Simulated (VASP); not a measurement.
# Al36SnCl4 in VASP: further runs

Al36SnCl4 is run at these levels: PBE+D3(BJ); tasks: single point.

Program: VASP 6.6.1. These are calculated values, not measurements. Logs are shortened: lines on timing, memory, paths and dates and some standing lists are left out, and cuts for length are marked.

**1. The cell of the first run**

The cell holds a slab with vacuum, 41 atoms: a = 8.449 Å, b = 8.449 Å, c = 26.630 Å, α = 90.00°, β = 90.00°, γ = 90.00°.

**2. Single point, PBE+D3(BJ)**

Contents of INCAR:

```
SYSTEM = Al36SnCl4
PREC = Accurate ; ENCUT = 520
EDIFF = 1E-7 ; ISMEAR = 0
SIGMA = 0.1 ; LREAL = Auto
LASPH = .TRUE. ; NELM = 100
ALGO = Normal ; ISIF = 2
LWAVE = .FALSE. ; LCHARG = .FALSE.
LDIPOL = .TRUE. ; IDIPOL = 3
DIPOL = 0.5 0.5 0.443 ; GGA = PE
IVDW = 12 ; NBANDS = 101
LUSENCCL = .FALSE.
```

Contents of KPOINTS:

```
regular mesh
0
G
  3 3 1
  0 0 0
```

Contents of POSCAR:

```
Al36SnCl4
1.0
    8.4486369609      0.0000000000      0.0000000000
    0.0000000000      8.4486369609      0.0000000000
    0.0000000000      0.0000000000     26.6298884869
Al Sn Cl
36 1 4
Direct
    0.1666666667      0.1666666667      0.3004143259
    0.1666666667      0.5000000000      0.3004143259
    0.1666666667      0.8333333333      0.3004143259
    0.5000000000      0.1666666667      0.3004143259
    0.5000000000      0.5000000000      0.3004143259
    0.5000000000      0.8333333333      0.3004143259
    0.8333333333      0.1666666667      0.3004143259
    0.8333333333      0.5000000000      0.3004143259
    0.8333333333      0.8333333333      0.3004143259
    0.3333333333      0.3333333333      0.3751935662
    0.3333333333      0.6666666667      0.3751935662
    0.3333333333      0.0000000000      0.3751935662
    0.6666666667      0.3333333333      0.3751935662
    0.6666666667      0.6666666667      0.3751935662
    0.6666666667      0.0000000000      0.3751935662
    0.0000000000      0.3333333333      0.3751935662
    0.0000000000      0.6666666667      0.3751935662
    0.0000000000      0.0000000000      0.3751935662
    0.5074069364      0.5036284787      0.4547519801
    0.5057162738      0.8393710753      0.4565045922
    0.5026638777      0.1721349849      0.4556866825
    0.8429616518      0.5019754505      0.4586944974
    0.8337058002      0.8349850221      0.4527894682
    0.8344300927      0.1671398036      0.4603906881
    0.1725276283      0.5009746199      0.4580283411
    0.1712422682      0.8347012939      0.4527625683
    0.1644829185      0.1686317421      0.4574800265
    0.6821432277      0.6836024247      0.5316186799
    0.6551680835      0.0140628605      0.5404300421
    0.6709404705      0.3480995562      0.5324515479
    0.0147918002      0.6720027825      0.5338221384
   -0.0109076782     -0.0191045515      0.5337902112
    0.0066033587      0.3232114710      0.5413464708
    0.3458346783      0.6718411188      0.5316652681
    0.3247577809     -0.0023868178      0.5297705908
    0.3443994056      0.3345099749      0.5318988252
   -0.4069007246     -0.2752959025      0.6361813980
   -0.4240265668      0.0426886332      0.6249046171
   -0.1588654773     -0.2304818358      0.6802619327
    0.0071170047      0.1274472583      0.6072042594
    0.0244851003     -0.4884660854      0.6057746408
```

Potentials or basis: VASP PAW PBE potentials, release 64 (Al, Sn_d, Cl).

Command:

```
$ cat potpaw_PBE.64/Al/POTCAR potpaw_PBE.64/Sn_d/POTCAR potpaw_PBE.64/Cl/POTCAR > POTCAR
$ mpirun -np 1 vasp_std > vasp.out
```

OUTCAR:

```text
SYSTEM = Al36SnCl4
   PREC = Accurate
   ENCUT = 520
   EDIFF = 1E-7
   ISMEAR = 0
   LREAL = Auto
   LASPH = .TRUE.
   NELM = 100
   ISIF = 2
   GGA = PE
   IVDW = 12
 IVDW          = 12

 ion  position               nearest neighbor table
   1  0.167  0.167  0.300-   2 2.82   4 2.82  10 2.82   7 2.82   3 2.82  12 2.82  16 2.82  18 2.82

   2  0.167  0.500  0.300-   1 2.82   3 2.82   5 2.82   8 2.82  10 2.82  11 2.82  16 2.82  17 2.82

   3  0.167  0.833  0.300-   2 2.82   6 2.82  11 2.82   9 2.82   1 2.82  12 2.82  17 2.82  18 2.82

   4  0.500  0.167  0.300-   1 2.82   5 2.82   7 2.82   6 2.82  10 2.82  13 2.82  12 2.82  15 2.82

   5  0.500  0.500  0.300-   2 2.82   4 2.82   6 2.82   8 2.82  10 2.82  11 2.82  13 2.82  14 2.82

   6  0.500  0.833  0.300-   3 2.82   5 2.82   9 2.82   4 2.82  11 2.82  14 2.82  12 2.82  15 2.82
[... 49 lines left out ...]
  31  0.015  0.672  0.534-  41 2.35  32 2.62  34 2.80  28 2.81  25 2.82  22 2.86  26 2.88  33 2.95
                            23 2.98
  32  0.989  0.981  0.534-  40 2.32  31 2.62  23 2.81  24 2.83  29 2.84  35 2.84  33 2.90  26 2.92
                            27 2.97
  33  0.007  0.323  0.541-  41 2.34  40 2.41  30 2.85  36 2.87  32 2.90  27 2.91  24 2.92  31 2.95
                            22 3.01  25 3.02
  34  0.346  0.672  0.532-  35 2.76  31 2.80  20 2.80  25 2.84  19 2.84  28 2.84  36 2.85  26 2.91
                            37 3.51
  35  0.325  0.998  0.530-  34 2.76  27 2.76  26 2.79  29 2.81  20 2.82  32 2.84  36 2.85  21 2.89

  36  0.344  0.335  0.532-  30 2.76  21 2.79  25 2.82  34 2.85  35 2.85  19 2.86  27 2.86  33 2.87

  37  0.593  0.725  0.636-  39 2.43  38 2.71  28 2.91  34 3.51
  38  0.576  0.043  0.625-  29 2.36  37 2.71
  39  0.841  0.770  0.680-  37 2.43
  40  0.007  0.127  0.607-  32 2.32  33 2.41
  41  0.024  0.512  0.606-  33 2.34  31 2.35

  LATTYP: Found a simple tetragonal cell.
 ALAT       =     8.4486369609
 C/A-ratio  =     3.1519745268

  Lattice vectors:

 A1 = (   8.4486369609,   0.0000000000,   0.0000000000)
 A2 = (   0.0000000000,   8.4486369609,   0.0000000000)
 A3 = (   0.0000000000,   0.0000000000,  26.6298884869)

Analysis of symmetry for initial positions (statically):
=====================================================================
 Subroutine PRICEL returns:
 Original cell was already a primitive cell.

 Routine SETGRP: Setting up the symmetry group for a
 simple tetragonal supercell.

 Subroutine GETGRP returns: Found  1 space group operations
 (whereof  1 operations were pure point group operations)
 out of a pool of 16 trial point group operations.

The static configuration has the point symmetry C_1 .

Analysis of symmetry for dynamics (positions and initial velocities):
=====================================================================
 Subroutine PRICEL returns:
 Original cell was already a primitive cell.

 Routine SETGRP: Setting up the symmetry group for a
 simple tetragonal supercell.

 Subroutine GETGRP returns: Found  1 space group operations
 (whereof  1 operations were pure point group operations)
 out of a pool of 16 trial point group operations.

The dynamic configuration has the point symmetry C_1 .

 Subroutine INISYM returns: Found  1 space group operations
 (whereof  1 operations are pure point group operations),
 and found     1 'primitive' translations

----------------------------------------------------------------------------------------

                                     Primitive cell

  volume of cell :    1900.8272

  direct lattice vectors                    reciprocal lattice vectors
     8.448636961  0.000000000  0.000000000     0.118362288  0.000000000  0.000000000
     0.000000000  8.448636961  0.000000000     0.000000000  0.118362288  0.000000000
     0.000000000  0.000000000 26.629888487     0.000000000  0.000000000  0.037551791

  length of vectors
     8.448636961  8.448636961 26.629888487     0.118362288  0.118362288  0.037551791

  position of ions in fractional coordinates (direct lattice)
     0.166666667  0.166666667  0.300414326
     0.166666667  0.500000000  0.300414326
     0.166666667  0.833333333  0.300414326
     0.500000000  0.166666667  0.300414326
     0.500000000  0.500000000  0.300414326
     0.500000000  0.833333333  0.300414326
[... 33 lines left out ...]
     0.007117005  0.127447258  0.607204259
     0.024485100  0.511533915  0.605774641

  ion indices of the primitive-cell ions
   primitive index   ion index
                 1           1
                 2           2
                 3           3
                 4           4
                 5           5
                 6           6
[... 33 lines left out ...]
                40          40
                41          41

----------------------------------------------------------------------------------------

 KPOINTS: regular mesh

Automatic generation of k-mesh.
 Grid dimensions read from file:
 generate k-points for:    3    3    1

 Generating k-lattice:

  Cartesian coordinates                     Fractional coordinates (reciprocal lattice)
     0.039454096  0.000000000  0.000000000     0.333333333  0.000000000  0.000000000
     0.000000000  0.039454096  0.000000000     0.000000000  0.333333333  0.000000000
     0.000000000  0.000000000  0.037551791     0.000000000  0.000000000  1.000000000

  Length of vectors
     0.039454096  0.039454096  0.037551791

  Shift w.r.t. Gamma in fractional coordinates (k-lattice)
     0.000000000  0.000000000  0.000000000

 Subroutine IBZKPT returns following result:
 ===========================================

 Found      5 irreducible k-points:

 Following reciprocal coordinates:
            Coordinates               Weight
  0.000000  0.000000  0.000000      1.000000
  0.333333  0.000000  0.000000      2.000000
  0.000000  0.333333  0.000000      2.000000
  0.333333  0.333333  0.000000      2.000000
 -0.333333  0.333333  0.000000      2.000000
   k-points           NKPTS =      5   k-points in BZ     NKDIM =      5   number of bands    NBANDS=    101
   number of dos      NEDOS =    301   number of ions     NIONS =     41
   total plane-waves  NPLWV = 819200
   dimension x,y,z NGX =    64 NGY =   64 NGZ =  200
   dimension x,y,z NGXF=   128 NGYF=  128 NGZF=  400
   ions per type =              36   1   4
   NGX,Y,Z   is equivalent  to a cutoff of  12.59, 12.59, 12.49 a.u.
   NGXF,Y,Z  is equivalent  to a cutoff of  25.19, 25.19, 24.97 a.u.
 SYSTEM =  Al36SnCl4
   PREC   = accura    normal or accurate (medium, high low for compatibility)
   ISTART =      0    job   : 0-new  1-cont  2-samecut
   ICHARG =      2    charge: 1-file 2-atom 10-const
   ISPIN  =      1    spin polarized calculation?
   LNONCOLLINEAR =      F non collinear calculations
   LSORBIT =      F    spin-orbit coupling
   LASPH  =      T    aspherical Exc in radial PAW
   ENCUT  =  520.0 eV  38.22 Ry    6.18 a.u.  15.71 15.71 49.51*2*pi/ulx,y,z
   NELM   =    100;   NELMIN=  2; NELMDL= -5     # of ELM steps
   EDIFF  = 0.1E-06   stopping-criterion for ELM
   LREAL  =      T    real-space projection
   EDIFFG = 0.1E-05   stopping-criterion for IOM
   NSW    =      0    number of steps for IOM
   IBRION =     -1    ionic relax: 0-MD 1-quasi-New 2-CG
   NFREE  =      0    steps in history (QN), initial steepest desc. (CG)
   ISIF   =      2    stress and relaxation
   ISYM   =      2    0-nonsym 1-usesym 2-fastsym
   POTIM  = 0.5000    time-step for ionic-motion
   TEBEG  =    0.0;   TEEND  =   0.0 temperature during run
   PSTRESS=    0.0 pullay stress
   NELECT =     150.0000    total number of electrons
   NUPDOWN=      -1.0000    fix difference up-down
   EMIN   =  10.00;   EMAX   =-10.00  energy-range for DOS
   EFERMI =   0.00;   METHOD = LEGACY
   ISMEAR =     0;   SIGMA  =   0.10  broadening in eV -4-tet -1-fermi 0-gaus
   EFERMI_NEDOS =   21; number of points for ismear=-14 and -15
   IALGO  =     38    algorithm
   IMIX   =      4    mixing-type and parameters
     AMIX     =   0.40;   BMIX     =  1.00
     AMIX_MAG =   1.60;   BMIX_MAG =  1.00
  volume/ion in A,a.u.               =      46.36       312.86
  Fermi-wavevector in a.u.,A,eV,Ry     =   0.702195  1.326956  6.708730  0.493078
  Thomas-Fermi vector in A             =   1.786828
   LORBIT       =      0    0 simple, 1 ext, 2 COOP (PROOUT), +10 PAW based schemes
   GGA     = PE    functional components
   LHFCALC =     F    Hartree Fock is set to
   AEXX    =    0.0000 exact exchange contribution
   IVDW    =    12    specifies the selected vdW correction
   LEPSILON=     F    determine dielectric tensor
   LRPA    =     F    only Hartree local field effects (RPA)
 non-spin polarized calculation
 Gauss-broadening in eV      SIGMA  =   0.10
  energy-cutoff  :      520.00
  volume of cell :     1900.83
 maximum number of plane-waves:     51243
   NGX = 31   NGY = 31   NGZ = 99

 dipolmoment           0.000000      0.000000     -0.536291 electrons x Angstroem

 number of electron     149.9999997 magnetization

 dipolmoment           0.000000      0.000000      0.287094 electrons x Angstroem

 Free energy of the ion-electron system (eV)
  ---------------------------------------------------
  ext. energy  EPLUGINS =         0.00000000
  ---------------------------------------------------
  free energy    TOTEN  =      -144.21793492 eV

  energy without entropy =     -144.12129673  energy(sigma->0) =     -144.16961582

 E-fermi :  -0.0333     XC(G=0):  -4.4840

 val. band max:       -0.0407704731   @ k =   0.0000   0.3333   0.0000
 cond. band min:      -0.0209096813   @ k =  -0.3333   0.3333   0.0000
 fundamental gap:      0.0198607918
 Fermi energy:        -0.0333447287

 k-point     1 :       0.0000    0.0000    0.0000
  band No.  band energies     occupation
      1     -21.8543      2.00000
      2     -21.8025      2.00000
      3     -21.7761      2.00000
      4     -21.7351      2.00000
      5     -21.6859      2.00000
      6     -16.7095      2.00000
[... 439 lines left out ...]
     86       1.2477      0.00000
     87       1.2720      0.00000
 [bands above 87 left out]

------------------------ aborting loop because EDIFF is reached ----------------------------------------

 vacuum level on the upper side and lower side of the slab       (xc-potential included)         0.275        -0.437

 Edisp (eV)  -10.00016

 E8    (eV) :    -4.5681

  FORCE on cell =-STRESS in cart. coord.  units (eV):
  Direction    XX          YY          ZZ          XY          YZ          ZX
  --------------------------------------------------------------------------------------
  -------------------------------------------------------------------------------------
  Total     -21.15150   -20.95601     6.11231     0.08503    -0.02572    -0.05529
  in kB     -17.82826   -17.66349     5.15197     0.07167    -0.02168    -0.04660
  external pressure =      -10.11 kB  Pullay stress =        0.00 kB

 VOLUME and BASIS-vectors are now :
 -----------------------------------------------------------------------------
  energy-cutoff  :      520.00
  volume of cell :     1900.83
      direct lattice vectors                 reciprocal lattice vectors
     8.448636961  0.000000000  0.000000000     0.118362288  0.000000000  0.000000000
     0.000000000  8.448636961  0.000000000     0.000000000  0.118362288  0.000000000
     0.000000000  0.000000000 26.629888487     0.000000000  0.000000000  0.037551791

 POSITION                                       TOTAL-FORCE (eV/Angst)
 -----------------------------------------------------------------------------------
      1.40811      1.40811      8.00000        -0.072593     -0.067538     -0.304267
      1.40811      4.22432      8.00000        -0.018295      0.050203     -0.316828
      1.40811      7.04053      8.00000         0.004728      0.011181     -0.427041
      4.22432      1.40811      8.00000         0.017066      0.041091     -0.382641
      4.22432      4.22432      8.00000         0.019139     -0.051395     -0.345415
      4.22432      7.04053      8.00000         0.031765     -0.001204     -0.394699
[... 33 lines left out ...]
      0.06013      1.07676     16.16978        -0.008835      0.004198      0.002295
      0.20687      4.32176     16.13171        -0.004092      0.006370     -0.021456
 -----------------------------------------------------------------------------------
    total drift:                                0.000684      0.013070     -0.024772

  FREE ENERGIE OF THE ION-ELECTRON SYSTEM (eV)
  ---------------------------------------------------
  free  energy   TOTEN  =      -154.2180947553 eV

  energy  without entropy=     -154.1214565618  energy(sigma->0) =     -154.16977566

 vacuum level on the upper side and lower side of the slab         4.922         4.196
```

It took 5.4 min on 1 × NVIDIA H100 80GB with 1 thread of AMD EPYC 7R13 (Zen 3), shared host; peak memory 2.4 GiB.

What came out:

* Free energy: -154.2181 eV
* Largest force: 0.586 eV/Å
* Band gap on the k mesh: zero (bands 75 and 76 overlap by 0.29 eV)
* Dispersion energy per atom: -0.244 eV

Forces on the atoms (eV/Å):
```
Al  -0.073 -0.068 -0.304
Al  -0.018  0.050 -0.317
Al   0.005  0.011 -0.427
Al   0.017  0.041 -0.383
Al   0.019 -0.051 -0.345
Al   0.032 -0.001 -0.395
Al   0.039 -0.043 -0.317
Al  -0.018  0.077 -0.311
Al  -0.050 -0.031 -0.394
Al   0.099 -0.013  0.348
Al   0.012 -0.031  0.331
Al   0.025  0.059  0.310
Al  -0.080 -0.007  0.328
Al  -0.008 -0.045  0.324
Al  -0.029  0.038  0.366
Al  -0.011 -0.038  0.585
Al   0.003 -0.078  0.307
Al   0.070  0.145  0.291
Al  -0.003 -0.008  0.003
Al  -0.001  0.003  0.001
Al  -0.001  0.000  0.006
Al  -0.003 -0.008  0.002
Al  -0.003 -0.003 -0.002
Al   0.000  0.001  0.006
Al   0.000 -0.003  0.000
Al   0.000 -0.004 -0.001
Al  -0.002 -0.002  0.001
Al   0.007 -0.001 -0.016
Al   0.007  0.000  0.025
Al   0.000  0.010 -0.005
Al   0.008 -0.014  0.015
Al  -0.012  0.007  0.005
Al   0.003  0.001  0.009
Al  -0.011 -0.003 -0.002
Al  -0.006 -0.006 -0.011
Al  -0.001  0.001 -0.002
Sn  -0.008  0.020  0.017
Cl   0.012 -0.014 -0.029
Cl  -0.009 -0.003  0.002
Cl  -0.009  0.004  0.002
Cl  -0.004  0.006 -0.021
```

Levels at points of the mesh, in eV from the Fermi level:
```csv
k point,band 71,band 72,band 73,band 74,band 75,band 76,band 77,band 78,band 79,band 80
"(0.00, 0.00, 0.00)",-0.43,-0.42,-0.37,-0.34,-0.31,-0.23,-0.14,0.03,0.09,0.13
```

Caveat: spin-orbit coupling is left out, which moves the levels of the heavy elements.

(Part 1 of 2 ends here.)
